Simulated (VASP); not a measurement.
Crystal: SiO2.

```xyz
6
Lattice="4.1773 0.0000 0.0000 0.0000 4.1773 0.0000 0.0000 0.0000 2.6652" Properties=species:S:1:pos:R:3 pbc="T T T"
Si    0.0000    0.0000    0.0000
Si    2.0886    2.0886    1.3326
O     1.2778    1.2778    0.0000
O     0.8108    3.3665    1.3326
O     2.8995    2.8995    0.0000
O     3.3665    0.8108    1.3326
```

| Item | Value |
| --- | --- |
| Program | VASP 6.6.1 |
| Task | relaxation of cell and atoms |
| Functional | RPBE |
| Potentials or basis | VASP PAW PBE potentials, release 64 (Si, O) |
| Cutoff | 600 eV |
| k mesh | 6 × 6 × 8 |
| Occupations | gaussian, width 0.01 eV |
| Spin | no spin polarisation |

At the start: pressure 15.9 GPa; volume 7.75 Å³/atom.

Question: How do energy, volume and symmetry change on relaxing?

Answer: Over 7 steps the energy falls by 19.8 meV/atom and the volume is 8.19 Å³/atom (+5.6 %); space group P4_2/mnm (No. 136, to 0.1 Å) before and after.

Step by step:
```tsv
step	energy change (eV)	largest force (eV/Å)	pressure (GPa)	volume (Å³)
1	0.0000	0.1316	15.92	46.51
2	0.0528	0.6509	-15.43	51.89
3	-0.1102	0.2609	0.07	48.83
4	-0.1102	0.2539	0.35	48.79
5	-0.1175	0.0051	0.20	49.00
6	-0.1176	0.0448	0.19	49.03
7	-0.1187	0.0090	-0.13	49.13
```

Final structure:
```yaml
crystal:
  lattice:
    - [4.26614, 0.00000, 0.00000]
    - [0.00000, 4.26614, 0.00000]
    - [0.00000, 0.00000, 2.69952]
  atoms:
    - { symbol: Si, position: [0.00000, 0.00000, 0.00000] }
    - { symbol: Si, position: [0.50000, 0.50000, 0.50000] }
    - { symbol: O, position: [0.30748, 0.30748, 0.00000] }
    - { symbol: O, position: [0.19252, 0.80748, 0.50000] }
    - { symbol: O, position: [0.69252, 0.69252, 0.00000] }
    - { symbol: O, position: [0.80748, 0.19252, 0.50000] }
```

Caveat: the PAW data sets were made with another functional, which shifts forces and pressure a little.

The RPBE cell relaxation behind this (6 atoms in its input) took 2 min on one MPI rank of AMD EPYC 9R45 (Zen 5). Command: `mpirun -np 1 vasp_std > vasp.out`. The host was shared with other jobs, which can slow a run.
